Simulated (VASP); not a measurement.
B2SbP, 4 atoms in the cell. The structure is trigonal, space group R3m (No. 160). The conventional cell has a = 3.468 Å, b = 3.468 Å, c = 17.061 Å, α = 90.00°, β = 90.00°, γ = 120.00°. P (site symmetry 3m) has 4 B at 1.93 to 2.09 Å within 2.6 Å. Sb (site symmetry 3m) has 4 B at 2.18 to 2.29 Å within 2.9 Å. B (site symmetry 3m) has 3 P at 2.09 Å and 1 Sb at 2.29 Å within 2.8 Å. B (site symmetry 3m) has 1 P at 1.93 Å and 3 Sb at 2.18 Å within 2.6 Å. 

```yaml
Program: VASP 6.6.1
Task: single point
Functional: HSE06
Potentials_or_basis: VASP PAW PBE potentials, release 64 (P, Sb, B)
Cutoff: 420 eV
k_mesh: 4 × 4 × 4
Occupations: gaussian, width 0.01 eV
Spin: no spin polarisation
Dipole_correction: no
Grid_for_exact_exchange_PRECFOCK: Normal
Further_INCAR_settings: ALGO = Normal; EDIFF = 1e-06; NBANDS = 16
Share_of_exact_exchange: 0.25
Screening_parameter: 0.2079 1/Å
```

Potentials or basis: VASP PAW PBE potentials, release 64 (P, Sb, B).

Launch:

```console
$ cat potpaw_PBE.64/P/POTCAR potpaw_PBE.64/Sb/POTCAR potpaw_PBE.64/B/POTCAR > POTCAR
$ cp INCAR.step1 INCAR
$ mpirun -np 1 vasp_std > vasp.out
$ cp INCAR.step2 INCAR
$ mpirun -np 1 vasp_std > vasp.out
```

Hardware: 1 thread of Intel Xeon 8481C, with other jobs on the host.

**Question.** How long does it take, and how much memory?

**Answer.** It took 19 min on 1 thread of Intel Xeon 8481C, on a shared host, peak memory 0.36 GiB. Counts: k points 13.
